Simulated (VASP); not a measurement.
Here is a VASP 6.6.1 calculation.

INCAR

```
  ALGO = Normal
  EDIFF = 1E-6
  ENCUT = 520
  GGA = PE
  GGA_COMPAT = F
  ISIF = 2
  ISMEAR = -1
  LASPH = T
  LCHARG = T
  LELF = T
  LREAL = Auto
  LVHAR = T
  LWAVE = F
  NBANDS = 91
  NELM = 120
  PREC = Accurate
  SIGMA = 0.01
```

The input KPOINTS:

```
Automatic mesh
0
Gamma
  2 2 2
  0.5 0.5 0.5
```

POSCAR

```
Al15VN16
1.0
    6.2604124029      0.0000000578      0.0000000000
   -3.1302062515      5.4216761502      0.0000000000
    0.0000000000      0.0000000000     10.0361163407
Al V N
15 1 16
Direct
    0.3359226148      0.1665850839      0.2479845177
    0.3331110382      0.1688036576      0.7512192992
    0.1672758657      0.3352618081      1.0009649389
    0.3352186962      0.6708187517      0.2488567716
    0.1663555151      0.8329667285      0.5044361503
    0.3326979892      0.6657265625      0.7506021010
    0.1664543472      0.8347491061      0.9999716308
    0.8314685462      0.1669718748      0.2488457966
    0.6696912110      0.3362834704      0.5045008000
    0.8360267913      0.1692605834      0.7506362505
    0.6675051677      0.3359772921      0.9999869162
    0.8340850034      0.6684438680      0.2516136057
    0.6648572996      0.8370246753      0.5028515857
    0.8330928352      0.6689990116      0.7517336358
    0.6671857090      0.8353604042      1.0003371748
    0.1698531922      0.3317175710      0.4866284768
    0.3390366404      0.1641223547      0.4384757999
    0.1687274469      0.3337128084      0.1930809366
    0.3325158248      0.1695030540      0.9418259498
    0.1685589172      0.3329361231      0.6914378735
    0.3354097859      0.6775107622      0.4380499098
    0.1670616687      0.8328915097      0.1897662718
    0.3326883485      0.6695241580      0.9415009187
    0.1674316016      0.8332652141      0.6926412750
    0.8241073366      0.1662488619      0.4381518264
    0.6695538166      0.3353604841      0.1897418939
    0.8331314494      0.1700830758      0.9416429257
    0.6686166126      0.3345246166      0.6926775438
    0.8321463413      0.6704173575      0.4418147277
    0.6689526347      0.8333100410      0.1903400027
    0.8323434276      0.6700338328      0.9410664360
    0.6674307981      0.8344532411      0.6916234153
```

Potentials or basis: VASP PAW PBE potentials, release 64 (Al, V_sv, N).

Command:

```console
$ cat potpaw_PBE.64/Al/POTCAR potpaw_PBE.64/V_sv/POTCAR potpaw_PBE.64/N/POTCAR > POTCAR
$ mpirun -np 1 vasp_std > vasp.out
```

(1) Estimate the band gap on the k mesh.

(2) What does it give for the pressure?

Answers

(1) 0.13 eV.

(2) 1.3 GPa.

Caveat: the k points lie up to 0.58 Å⁻¹ apart.

Run time: the PBE single point behind this (32 atoms in its input) took 26 min (wall time) on one MPI rank of virtual AMD Turin. The host was shared with other jobs, which can slow a run.
